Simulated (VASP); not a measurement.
Here is a VASP 6.6.1 calculation.

Contents of POSCAR:

```
PtSe2
1.0
    3.7027862415      0.0000000000      0.0000000000
   -1.8513931207      3.2067069499      0.0000000000
    0.0000000000      0.0000000000     30.0620632936
Pt Se
1 2
Direct
    0.0000000000      0.0000000000      0.2993806484
    0.3333333333      0.6666666667      0.3432360097
    0.6666666667      0.3333333333      0.2555252870
```

Contents of INCAR.step1:

```
PREC = Accurate
ENCUT = 520
ISMEAR = 0
SIGMA = 0.01
LREAL = F
LASPH = T
NELM = 80
LDIPOL = T
IDIPOL = 3
DIPOL = 0.5 0.5 0.299
NBANDS = 18
GGA = PE
ALGO = Normal
EDIFF = 1E-4
LWAVE = T
LCHARG = F
```

File INCAR.step2:

```
PREC = Accurate
ENCUT = 520
EDIFF = 1E-6
ISMEAR = 0
SIGMA = 0.01
LREAL = F
LASPH = T
NELM = 80
ALGO = Normal
ISIF = 2
LWAVE = F
LCHARG = F
LDIPOL = T
IDIPOL = 3
DIPOL = 0.5 0.5 0.299
METAGGA = R2SCAN
LMIXTAU = T
NBANDS = 18
ISTART = 1
```

Contents of KPOINTS:

```
regular mesh
0
Gamma
  12 12 1
```

Potentials or basis: VASP PAW PBE potentials, release 64 (Pt, Se).

Command:

```sh
$ cat potpaw_PBE.64/Pt/POTCAR potpaw_PBE.64/Se/POTCAR > POTCAR
$ cp INCAR.step1 INCAR
$ mpirun -np 1 vasp_std > vasp.out
$ cp INCAR.step2 INCAR
$ mpirun -np 1 vasp_std > vasp.out
```

Estimate the band gap on the k mesh.

1.60 eV, indirect (least direct gap 1.88 eV).

Estimate the largest force.

0.009 eV/Å.

Forces in eV/Å, atoms in the order of the input:
```
Pt   0.000  0.000  0.000
Se   0.000  0.000  0.009
Se   0.000  0.000 -0.009
```

Caveat: the PAW data sets were made with another functional, which shifts forces and pressure a little; spin-orbit coupling is left out, which moves the levels of the heavy elements.

The r2SCAN single point behind this (3 atoms in its input) needed 9.4 min of wall time on one MPI rank of Intel Xeon Platinum 8259CL (Skylake/Cascade Lake). The host was shared, so the time is rough.
